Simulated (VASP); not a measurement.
Al18W, 19 atoms in the cell. The cell holds a slab with vacuum, 19 atoms: a = 5.728 Å, b = 8.591 Å, c = 17.677 Å, α = 90.00°, β = 90.00°, γ = 60.00°. 

- Program: VASP 6.6.1
- Task: single point
- Functional: PBE
- Dispersion: D3(BJ)
- Potentials or basis: VASP PAW PBE potentials, release 64 (Al, W_sv)
- Cutoff: 520 eV
- k mesh: 4 × 3 × 1
- Occupations: gaussian, width 0.1 eV
- Spin: no spin polarisation
- Dipole correction: no
- Further INCAR settings: LREAL = Auto; ALGO = Normal; EDIFF = 1e-06; NBANDS = 49

Potentials or basis: VASP PAW PBE potentials, release 64 (Al, W_sv).

Run with:

```bash
$ cat potpaw_PBE.64/Al/POTCAR potpaw_PBE.64/W_sv/POTCAR > POTCAR
$ mpirun -np 1 vasp_std > vasp.out
```

Hardware: 1 thread of Intel Xeon 8259CL, with other jobs on the host.

**Question.** Estimate the wall time of this run.

**Answer.** Wall time 23 min on 1 thread of Intel Xeon 8259CL, with other jobs on the host, peak memory 0.86 GiB. Counts: scf iterations 24, k points 7.
